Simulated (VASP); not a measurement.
# Cr (P6/mmm) in VASP: notebook, part 2 of 2

VASP 6.6.1. The steps go on from the part before.

## (4) Single point, PBE (12.80 Å³/atom)

This run uses another cell than the first one, of 12.80 Å³/atom.

The input, INCAR:

```
SYSTEM = Cr
  PREC = Accurate
  ENCUT = 520
  EDIFF = 1E-6
  ISMEAR = -1
  SIGMA = 0.1
  LREAL = .False.
  LASPH = .True.
  NELM = 60
  ALGO = Normal
  ISIF = 2
  LWAVE = .False.
  LCHARG = .True.
  GGA = PE
  LELF = .True.
  LVHAR = .True.
  NBANDS = 25
```

The input, KPOINTS:

```
regular mesh
0
Gamma
  10 10 15
  0 0 0
```

The input, POSCAR:

```
Cr
1.0
    4.3437300178      0.0000000000      0.0000000000
   -2.1718650089      3.7617805426      0.0000000000
    0.0000000000      0.0000000000      2.3499449721
Cr
3
Direct
    1.0000000000      0.0000000000      0.0000000000
    0.3333333333      0.6666666667      0.5000000000
    0.6666666667      0.3333333333      0.5000000000
```

Potentials or basis: VASP PAW PBE potentials, release 64 (Cr_pv).

Run with:

```sh
> cat potpaw_PBE.64/Cr_pv/POTCAR > POTCAR
> mpirun -np 1 vasp_std > vasp.out
```

OUTCAR:

```text
SYSTEM = Cr
   PREC = Accurate
   ENCUT = 520
   EDIFF = 1E-6
   ISMEAR = -1
   LREAL = .False.
   LASPH = .True.
   NELM = 60
   ISIF = 2
   GGA = PE

 ion  position               nearest neighbor table
   1  0.000  0.000  0.000-   2 2.77   3 2.77   2 2.77   3 2.77   3 2.77   3 2.77   2 2.77   2 2.77
                             3 2.77   3 2.77   2 2.77   2 2.77
   2  0.333  0.667  0.500-   3 2.51   3 2.51   3 2.51   1 2.77   1 2.77   1 2.77   1 2.77   1 2.77
                             1 2.77
   3  0.667  0.333  0.500-   2 2.51   2 2.51   2 2.51   1 2.77   1 2.77   1 2.77   1 2.77   1 2.77
                             1 2.77

  LATTYP: Found a hexagonal cell.
 ALAT       =     4.3437300178
 C/A-ratio  =     0.5409970147

  Lattice vectors:

 A1 = (   4.3437300178,   0.0000000000,   0.0000000000)
 A2 = (  -2.1718650089,   3.7617805426,   0.0000000000)
 A3 = (   0.0000000000,   0.0000000000,   2.3499449721)

Analysis of symmetry for initial positions (statically):
=====================================================================
 Subroutine PRICEL returns:
 Original cell was already a primitive cell.

 Routine SETGRP: Setting up the symmetry group for a
 hexagonal supercell.

 Subroutine GETGRP returns: Found 24 space group operations
 (whereof 24 operations were pure point group operations)
 out of a pool of 24 trial point group operations.

The static configuration has the point symmetry D_6h.

Analysis of symmetry for dynamics (positions and initial velocities):
=====================================================================
 Subroutine PRICEL returns:
 Original cell was already a primitive cell.

 Routine SETGRP: Setting up the symmetry group for a
 hexagonal supercell.

 Subroutine GETGRP returns: Found 24 space group operations
 (whereof 24 operations were pure point group operations)
 out of a pool of 24 trial point group operations.

The dynamic configuration has the point symmetry D_6h.

 Subroutine INISYM returns: Found 24 space group operations
 (whereof 24 operations are pure point group operations),
 and found     1 'primitive' translations

----------------------------------------------------------------------------------------

                                     Primitive cell

  volume of cell :      38.3985

  direct lattice vectors                    reciprocal lattice vectors
     4.343730018  0.000000000  0.000000000     0.230216886  0.132915781  0.000000000
    -2.171865009  3.761780543  0.000000000     0.000000000  0.265831563  0.000000000
     0.000000000  0.000000000  2.349944972     0.000000000  0.000000000  0.425541879

  length of vectors
     4.343730018  4.343730018  2.349944972     0.265831563  0.265831563  0.425541879

  position of ions in fractional coordinates (direct lattice)
     0.000000000  0.000000000  0.000000000
     0.333333333  0.666666667  0.500000000
     0.666666667  0.333333333  0.500000000

  ion indices of the primitive-cell ions
   primitive index   ion index
                 1           1
                 2           2
                 3           3

----------------------------------------------------------------------------------------

 KPOINTS: regular mesh

Automatic generation of k-mesh.
 Grid dimensions read from file:
 generate k-points for:   10   10   15

 Generating k-lattice:

  Cartesian coordinates                     Fractional coordinates (reciprocal lattice)
     0.023021689  0.013291578  0.000000000     0.100000000  0.000000000  0.000000000
     0.000000000  0.026583156  0.000000000     0.000000000  0.100000000  0.000000000
     0.000000000  0.000000000  0.028369459     0.000000000  0.000000000  0.066666667

  Length of vectors
     0.026583156  0.026583156  0.028369459

  Shift w.r.t. Gamma in fractional coordinates (k-lattice)
     0.000000000  0.000000000  0.000000000

 Subroutine IBZKPT returns following result:
 ===========================================

 Found    112 irreducible k-points:

 Following reciprocal coordinates:
            Coordinates               Weight
  0.000000  0.000000  0.000000      1.000000
  0.100000  0.000000  0.000000      6.000000
  0.200000  0.000000  0.000000      6.000000
  0.300000  0.000000  0.000000      6.000000
  0.400000  0.000000  0.000000      6.000000
  0.500000  0.000000  0.000000      3.000000
[... 16 lines left out ...]
  0.300000  0.100000  0.066667     24.000000
  0.400000  0.100000  0.066667     24.000000
 [... further k-points ...]
   k-points           NKPTS =    112   k-points in BZ     NKDIM =    112   number of bands    NBANDS=     25
   number of dos      NEDOS =    301   number of ions     NIONS =      3
   total plane-waves  NPLWV =  18432
   dimension x,y,z NGX =    32 NGY =   32 NGZ =   18
   dimension x,y,z NGXF=    64 NGYF=   64 NGZF=   36
   ions per type =               3
   NGX,Y,Z   is equivalent  to a cutoff of  12.25, 12.25, 12.73 a.u.
   NGXF,Y,Z  is equivalent  to a cutoff of  24.49, 24.49, 25.47 a.u.
 SYSTEM =  Cr
   PREC   = accura    normal or accurate (medium, high low for compatibility)
   ISTART =      0    job   : 0-new  1-cont  2-samecut
   ICHARG =      2    charge: 1-file 2-atom 10-const
   ISPIN  =      1    spin polarized calculation?
   LNONCOLLINEAR =      F non collinear calculations
   LSORBIT =      F    spin-orbit coupling
   LASPH  =      T    aspherical Exc in radial PAW
   ENCUT  =  520.0 eV  38.22 Ry    6.18 a.u.   8.08  8.08  4.37*2*pi/ulx,y,z
   NELM   =     60;   NELMIN=  2; NELMDL= -5     # of ELM steps
   EDIFF  = 0.1E-05   stopping-criterion for ELM
   LREAL  =      F    real-space projection
   EDIFFG = 0.1E-04   stopping-criterion for IOM
   NSW    =      0    number of steps for IOM
   IBRION =     -1    ionic relax: 0-MD 1-quasi-New 2-CG
   NFREE  =      0    steps in history (QN), initial steepest desc. (CG)
   ISIF   =      2    stress and relaxation
   ISYM   =      2    0-nonsym 1-usesym 2-fastsym
   POTIM  = 0.5000    time-step for ionic-motion
   TEBEG  =    0.0;   TEEND  =   0.0 temperature during run
   PSTRESS=    0.0 pullay stress
   NELECT =      36.0000    total number of electrons
   NUPDOWN=      -1.0000    fix difference up-down
   EMIN   =  10.00;   EMAX   =-10.00  energy-range for DOS
   EFERMI =   0.00;   METHOD = LEGACY
   ISMEAR =    -1;   SIGMA  =   0.10  broadening in eV -4-tet -1-fermi 0-gaus
   EFERMI_NEDOS =   21; number of points for ismear=-14 and -15
   IALGO  =     38    algorithm
   IMIX   =      4    mixing-type and parameters
     AMIX     =   0.40;   BMIX     =  1.00
     AMIX_MAG =   1.60;   BMIX_MAG =  1.00
  volume/ion in A,a.u.               =      12.80        86.38
  Fermi-wavevector in a.u.,A,eV,Ry     =   1.602277  3.027865 34.930135  2.567292
  Thomas-Fermi vector in A             =   2.699123
   LORBIT       =      0    0 simple, 1 ext, 2 COOP (PROOUT), +10 PAW based schemes
   GGA     = PE    functional components
   LHFCALC =     F    Hartree Fock is set to
   AEXX    =    0.0000 exact exchange contribution
   IVDW    =     0    specifies the selected vdW correction
   LEPSILON=     F    determine dielectric tensor
   LRPA    =     F    only Hartree local field effects (RPA)
 non-spin polarized calculation
  energy-cutoff  :      520.00
  volume of cell :       38.40
 maximum number of plane-waves:      1051
   NGX = 17   NGY = 17   NGZ =  9

 number of electron      36.0000017 magnetization

 Free energy of the ion-electron system (eV)
  ---------------------------------------------------
  ext. energy  EPLUGINS =         0.00000000
  ---------------------------------------------------
  free energy    TOTEN  =       -27.45070392 eV

  energy without entropy =      -27.28203372  energy(sigma->0) =      -27.36636882

 E-fermi :   9.5188     XC(G=0): -13.0575

 val. band max:        9.5179517217   @ k =   0.4000   0.1000   0.0000
 cond. band min:       9.5265952754   @ k =   0.1000   0.0000   0.4000
 fundamental gap:      0.0086435536
 Fermi energy:         9.5187801110

 k-point     1 :       0.0000    0.0000    0.0000
  band No.  band energies     occupation
      1     -33.5901      2.00000
      2     -33.5901      2.00000
      3     -33.5814      2.00000
      4     -33.5814      2.00000
      5     -33.1598      2.00000
      6     -33.1598      2.00000
[... 661 lines left out ...]
     24      11.5201      0.00000
     25      11.6016      0.00000

 [... further k-points ...]

------------------------ aborting loop because EDIFF is reached ----------------------------------------

  FORCE on cell =-STRESS in cart. coord.  units (eV):
  Direction    XX          YY          ZZ          XY          YZ          ZX
  --------------------------------------------------------------------------------------
  -------------------------------------------------------------------------------------
  Total       -3.6999757     -3.6999757     -3.8580649      0.0000000      0.0000000      0.0000000
  in kB     -154.3815801   -154.3815801   -160.9778566      0.0000000      0.0000000      0.0000000
  external PRESSURE =    -156.5803389 kB  Pullay stress =       0.0000000 kB

 VOLUME and BASIS-vectors are now :
 -----------------------------------------------------------------------------
  energy-cutoff  :      520.00
  volume of cell :       38.40
      direct lattice vectors                 reciprocal lattice vectors
     4.343730018  0.000000000  0.000000000     0.230216886  0.132915781  0.000000000
    -2.171865009  3.761780543  0.000000000     0.000000000  0.265831563  0.000000000
     0.000000000  0.000000000  2.349944972     0.000000000  0.000000000  0.425541879

 POSITION                                       TOTAL-FORCE (eV/Angst)
 -----------------------------------------------------------------------------------
      0.00000      0.00000      0.00000        -0.000000      0.000000      0.000000
     -0.00000      2.50785      1.17497        -0.000000      0.000000     -0.000000
      2.17187      1.25393      1.17497         0.000000      0.000000      0.000000
 -----------------------------------------------------------------------------------
    total drift:                               -0.000000      0.000000      0.000000

  FREE ENERGIE OF THE ION-ELECTRON SYSTEM (eV)
  ---------------------------------------------------
  free  energy   TOTEN  =       -27.4507039210 eV

  energy  without entropy=      -27.2820337210  energy(sigma->0) =      -27.36636882
```

It took 2.3 min on 1 thread of Intel Xeon 8259CL, shared host; peak memory 0.21 GiB.

Results:

```yaml
Free_energy: -27.4507 eV
Pressure: -15.7 GPa
Band_gap_on_the_k_mesh: zero (bands 18 and 19 overlap by 0.59 eV)
```

Caveat: the cell stands under tension; the run has no spin polarisation. Spin polarisation is off, so any magnetic state and its effect on volume and gap are missing.

## (5) The runs side by side

| cell | gap on the mesh (eV) | pressure (GPa) |
| --- | --- | --- |
| a = 4.234, b = 4.234, c = 2.290 Å, angles 90.0, 90.0, 120.0°, 3 atoms | none | -0.3 |
| a = 4.289, b = 4.289, c = 2.321 Å, angles 90.0, 90.0, 120.0°, 3 atoms | none | -8.8 |
| a = 4.344, b = 4.344, c = 2.350 Å, angles 90.0, 90.0, 120.0°, 3 atoms | none | -15.7 |

Alike in all rows: task single point; level PBE; potentials or basis VASP PAW PBE potentials, release 64 (Cr_pv); no spin polarisation; k mesh 10 × 10 × 15; cutoff (eV) 520; smearing fermi-dirac 0.1 eV.

Caveats: the run has no spin polarisation; the cell stands under tension (at least some runs).

Total energies depend on the potentials used, so only differences within one code and one set of settings carry meaning.
